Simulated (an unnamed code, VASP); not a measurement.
# One calculation of Hf2Pd2Se2Br2O3, two programs

File INCAR:

```
SYSTEM = Hf2Pd2Se2Br2O3
ALGO = Normal
EDIFF = 1E-6
ENCUT = 520
GGA = PS
ISIF = 2
ISMEAR = -1
LASPH = .True.
LCHARG = .True.
LELF = .True.
LREAL = .False.
LVHAR = .True.
LWAVE = .False.
NBANDS = 53
NELM = 60
PREC = Accurate
SIGMA = 0.05
```

File KPOINTS:

```
k-points
0
Gamma
  8 8 2
  0 0 0
```

The input POSCAR:

```
Hf2Pd2Se2Br2O3
1.0
    7.5866600000     -1.7097100000     -1.1757600000
    7.5866600000      1.7097100000     -1.1757600000
   -2.0244600000      0.0000000000     13.0515500000
Hf Pd Se Br O
2 2 2 2 3
Direct
    0.9451400000      0.9451400000      0.0614400000
    0.6062800000      0.6062800000      0.2830900000
    0.1792000000      0.1792000000      0.5096400000
    0.3228600000      0.3228600000      0.7430700000
    0.9223200000      0.9223200000      0.8456600000
    0.7899100000      0.7899100000      0.5880000000
    0.5864500000      0.5864500000      0.0452000000
    0.2460400000      0.2460400000      0.2865100000
    0.5970100000      0.5970100000      0.4212700000
    0.3855400000      0.3855400000      0.0730200000
    0.0309400000      0.0309400000      0.2216900000
```

File input.yaml:

```yaml
crystal:
  lattice:
    - [7.58666, -1.70971, -1.17576]
    - [7.58666, 1.70971, -1.17576]
    - [-2.02446, 0.0, 13.05155]
  atoms:
    - { symbol: Hf, position: [0.94514, 0.94514, 0.06144] }
    - { symbol: Hf, position: [0.60628, 0.60628, 0.28309] }
    - { symbol: Pd, position: [0.1792, 0.1792, 0.50964] }
    - { symbol: Pd, position: [0.32286, 0.32286, 0.74307] }
    - { symbol: Se, position: [0.92232, 0.92232, 0.84566] }
    - { symbol: Se, position: [0.78991, 0.78991, 0.588] }
    - { symbol: Br, position: [0.58645, 0.58645, 0.0452] }
    - { symbol: Br, position: [0.24604, 0.24604, 0.28651] }
    - { symbol: O, position: [0.59701, 0.59701, 0.42127] }
    - { symbol: O, position: [0.38554, 0.38554, 0.07302] }
    - { symbol: O, position: [0.03094, 0.03094, 0.22169] }
hamiltonian:
  xc: pbesol
  pseudopotentials: { kind: paw }
kpoints:
  mp_grid: { grid: [8, 8, 2] }
  band_path:
    path:
      - [[0.0, 0.0, 0.0], [0.5, 0.5, -1.0], [0.3682145576, 0.3682145576, -1.1708748028], [0.5, 0.5, -0.5], [0.7411549895, 0.2588450105, -0.5]]
      - [[0.2588450105, -0.2588450105, 0.5], [0.0, 0.0, 0.5], [0.6317854424, 0.6317854424, 0.1708748028]]
      - [[0.5, 0.5, -1.0], [0.7275117419, 0.2724882581, -1.0]]
      - [[0.2724882581, -0.2724882581, 0.0], [0.0, 0.0, 0.0], [0.5, 0.0, -0.5]]
      - [[0.5, 0.0, 0.0], [0.0, 0.0, 0.0]]
    npoints: 10
scf:
  occupations: { method: fermi_dirac, width: 0.05 }
  n_extra_bands: 27
output:
  forces: true
  stress: true
  eigenvalues: true
  fatbands: false
```

Alike in both runs: functional PBEsol; k mesh 8 × 8 × 2; occupations fermi-dirac, width 0.05 eV; no spin polarisation.

|  | VASP | unnamed code |
| --- | --- | --- |
| version | VASP 6.6.1 | unnamed code |
| potentials or method | VASP PAW PBE potentials, release 64 (Hf_pv, Pd, Se, Br, O) | unnamed-code PAW |
| plane-wave cutoff (eV) | 520 | 420 |
| valence electrons in the cell | 84 | 152 |
| task | single point | band structure |

The unnamed code gave:

```
gap on the k mesh at the Fermi level (eV)                     : 0.81
least direct gap on the mesh (eV)                             : 0.85
pressure (GPa)                                                : -2.5
traceless stress, the component that is largest in VASP (GPa) : -0.86
rms of the force components (eV/Å)                            : 0.155
```

**Question.** Estimate VASP's values.

**Answer.** gap on the k mesh at the Fermi level (eV): 0.80; least direct gap on the mesh (eV): 0.85; pressure (GPa): -2.8; traceless stress, the component that is largest in VASP (GPa): -0.94; rms of the force components (eV/Å): 0.179.

VASP's potentials were made for PBE, not for PBEsol. Atom by atom the forces differ by 0.042 eV/Å (rms over components). VASP's potentials hold 84 valence electrons a cell and the unnamed code's 152, so a difference there can come from the potentials and not from the codes.

Neither program's run includes spin-orbit coupling. Noted on the unnamed code's run: the k mesh misses the band edges, so the gap on the mesh is wider than the one along the path.

Run times:

- unnamed code: 17 s of wall time on 1 NVIDIA H100 GPU, with 2 threads of an AMD EPYC 7R13 (Zen 3).

Each run was timed once on a shared host, so it is rough. A time includes anything else that the run computed. The unnamed code was a development build. These times show the scale of the cost.
